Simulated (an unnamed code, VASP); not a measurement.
# Two plane-wave programs on Cl

```
Cl
1.0
     2.88410    0.00000    0.00000
     0.00000    2.88410    0.00000
     0.00000    0.00000    2.88410
Cl
1
Cartesian
  0.0000 0.0000 0.0000
```

Change from the starting cell: volume scaled by 1.025, PAW files.

Alike in both runs: task electric field gradients; functional PBE; k mesh 18 × 18 × 18; occupations fermi-dirac, width 0.05 eV; no spin polarisation.

|  | VASP | unnamed code |
| --- | --- | --- |
| version | VASP 6.6.1 | unnamed code |
| potentials or method | VASP PAW PBE potentials, release 64 (Cl) | PAW with the unnamed code's default frozen-core files, scalar-relativistic |
| plane-wave cutoff (eV) | 520 | 420 |
| valence electrons in the cell | 7 | 7 |

VASP gave:

```
pressure (GPa) : -0.9
```

Question: What did the unnamed code give for the same quantities?

Answer: Pressure (GPa): -0.8.

The functional is the same, so the differences come from potentials, cutoffs and numerics.
